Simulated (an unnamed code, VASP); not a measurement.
## PbO in VASP and in the unnamed code

File INCAR:

```
SYSTEM = PbO
PREC = Accurate ; ENCUT = 520
EDIFF = 1E-6 ; ISMEAR = 0
SIGMA = 0.05 ; LREAL = .FALSE.
LASPH = .TRUE. ; NELM = 100
ALGO = Normal ; ISIF = 2
LWAVE = .FALSE. ; LCHARG = .TRUE.
GGA = PE ; LELF = .TRUE.
LVHAR = .TRUE. ; NBANDS = 28
```

Contents of KPOINTS:

```
regular mesh
0
G
  8 8 6
  0 0 0
```

The input POSCAR:

```
PbO
1.0
    4.0936320000      0.0000000000      0.0000000000
    0.0000000000      4.0936320000      0.0000000000
    0.0000000000      0.0000000000      5.1726600000
Pb O
2 2
Direct
    0.0000000000      0.5000000000      0.2351000000
    0.5000000000      0.0000000000      0.7649000000
    0.0000000000      0.0000000000      0.0000000000
    0.5000000000      0.5000000000      0.0000000000
```

Input for the unnamed code:

```yaml
crystal:
  lattice:
    - [4.093632, 0.0, 0.0]
    - [0.0, 4.093632, 0.0]
    - [0.0, 0.0, 5.17266]
  atoms:
    - { symbol: Pb, position: [0.0, 0.5, 0.2351] }
    - { symbol: Pb, position: [0.5, 0.0, 0.7649] }
    - { symbol: O, position: [0.0, 0.0, 0.0] }
    - { symbol: O, position: [0.5, 0.5, 0.0] }
basis:
  ecutwfc: 420
kpoints:
  mp_grid: { grid: [8, 8, 6] }
hamiltonian:
  xc: pbe
scf:
  occupations: { method: gaussian, width: 0.05 }
output:
  forces: true
  stress: true
  eigenvalues: true
```

Change from the starting cell: strain +0.030 along x and y, +0.030 along z, atoms carried along.

Alike in both runs: task single point; functional PBE; k mesh 8 × 8 × 6; occupations gaussian, width 0.05 eV; no spin polarisation.

|  | VASP | unnamed code |
| --- | --- | --- |
| version | VASP 6.6.1 | unnamed code |
| potentials or method | VASP PAW PBE potentials, release 64 (Pb_d, O) | scalar-relativistic, plane waves, PAW |
| plane-wave cutoff (eV) | 520 | 420 |
| valence electrons in the cell | 40 | 40 |

The unnamed code gave:

| Quantity | Value |
| --- | --- |
| gap on the k mesh at the Fermi level (eV) | 1.36 |
| least direct gap on the mesh (eV) | 2.06 |
| pressure (GPa) | -2.0 |
| traceless stress, the component that is largest in VASP (GPa) | 0.13 |
| rms of the force components (eV/Å) | 0.267 |

Question: Estimate VASP's values.

Answer: gap on the k mesh at the Fermi level (eV): 1.37; least direct gap on the mesh (eV): 2.06; pressure (GPa): -2.0; traceless stress, the component that is largest in VASP (GPa): 0.12; rms of the force components (eV/Å): 0.254.

Atom by atom the forces differ by 0.013 eV/Å (rms over components). The functional is the same, so the differences come from potentials, cutoffs and numerics.

Neither program's run includes spin-orbit coupling.

Cost of the runs:

|  | VASP | unnamed code |
| --- | --- | --- |
| wall time | not given | 7.9 s |
| run on | 1 core | 1 thread |
| processor | AMD EPYC 7R13 (Zen 3) | Arm Neoverse V1 |
| launch command | `mpirun -np 1 vasp_std > vasp.out` | `dft run input.yaml --threads 1 --pin off --max-ram 2560MiB --backend cpu --events-out ev --progress --plain --runs-dir out` |

Each time is that of a single run on a host shared with other jobs, which can slow it. A time includes anything else that the run computed. The unnamed code was a development build. These times show the scale of the cost.
